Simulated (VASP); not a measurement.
# Hf6TiO16 (a cell with a defect): single point with PBE

Hf6TiO16 (a cell with a defect):

```
Hf Ti O
1.0
    -0.89291    5.21249    5.27760
     4.26871    0.00000    5.27256
     5.16162    5.21249   -0.00503
Hf Ti O
6 1 16
Direct
  0.45158 0.26067 0.02675
  0.91989 0.78341 0.50532
  0.02559 0.77341 0.93275
  0.05942 0.23820 0.48240
  0.55746 0.73064 0.97351
  0.99205 0.22589 0.04766
  0.46991 0.31337 0.48019
  0.08690 0.87222 0.61399
  0.68430 0.33144 0.03185
  0.10665 0.41531 0.13011
  0.61368 0.94334 0.64450
  0.34761 0.65022 0.93151
  0.87885 0.16389 0.36621
  0.39117 0.14366 0.35077
  0.90125 0.58453 0.86513
  0.30337 0.00591 0.07316
  0.82410 0.51366 0.54918
  0.07841 0.11172 0.79456
  0.55500 0.55918 0.28604
  0.19204 0.48915 0.46987
  0.70078 0.96123 0.96611
  0.41866 0.34781 0.72795
  0.95117 0.87269 0.19366
```

- Program: VASP 6.6.1
- Task: single point
- Functional: PBE
- Potentials or basis: VASP PAW PBE potentials, release 64 (Hf_pv, Ti_sv, O)
- Cutoff: 520 eV
- k mesh: 1 × 1 × 1
- Occupations: fermi-dirac, width 0.01 eV
- Spin: no spin polarisation
- Dipole correction: no
- Charge: -4
- Further INCAR settings: ALGO = Normal; EDIFF = 1e-06; NBANDS = 101; NELECT = 172.0

```yaml
Largest_force: 0.216 eV/Å
```

Forces in eV/Å, atoms in the order of the input:
```
Hf   0.015  0.005 -0.002
Hf  -0.014  0.007 -0.018
Hf   0.016 -0.020  0.039
Hf   0.015  0.024  0.021
Hf   0.021  0.014  0.013
Hf   0.017 -0.017 -0.058
Ti  -0.096  0.017 -0.031
O    0.094 -0.031 -0.053
O   -0.002 -0.005  0.007
O   -0.050 -0.005  0.014
O   -0.074  0.141 -0.023
O    0.021  0.036 -0.035
O   -0.113  0.049  0.060
O   -0.012 -0.157 -0.027
O    0.055  0.020 -0.015
O   -0.027 -0.043  0.038
O   -0.071  0.078  0.091
O    0.039 -0.034 -0.044
O   -0.063 -0.128  0.123
O    0.105 -0.142 -0.074
O   -0.008  0.010 -0.023
O    0.145  0.158 -0.027
O   -0.012  0.024  0.025
```

Levels at points of the mesh, in eV from the Fermi level:
```tsv
k point	band 84	band 85	band 86	band 87	band 88	band 89
(0.00, 0.00, 0.00)	-0.45	-0.41	-0.26	3.09	3.65	3.83
```

Wall time 120 s on 1 thread of Intel Xeon 8481C (shared host), peak memory 0.37 GiB.

Caveat: the k points lie up to 1.11 Å⁻¹ apart, too coarse for converged energies, forces and pressures; the cell carries a net charge on a neutralising background, which shifts energy and pressure; the cell is charged against a uniform background, so pressure and absolute levels hang on convention; spin-orbit coupling is left out, which moves the levels of the heavy elements.
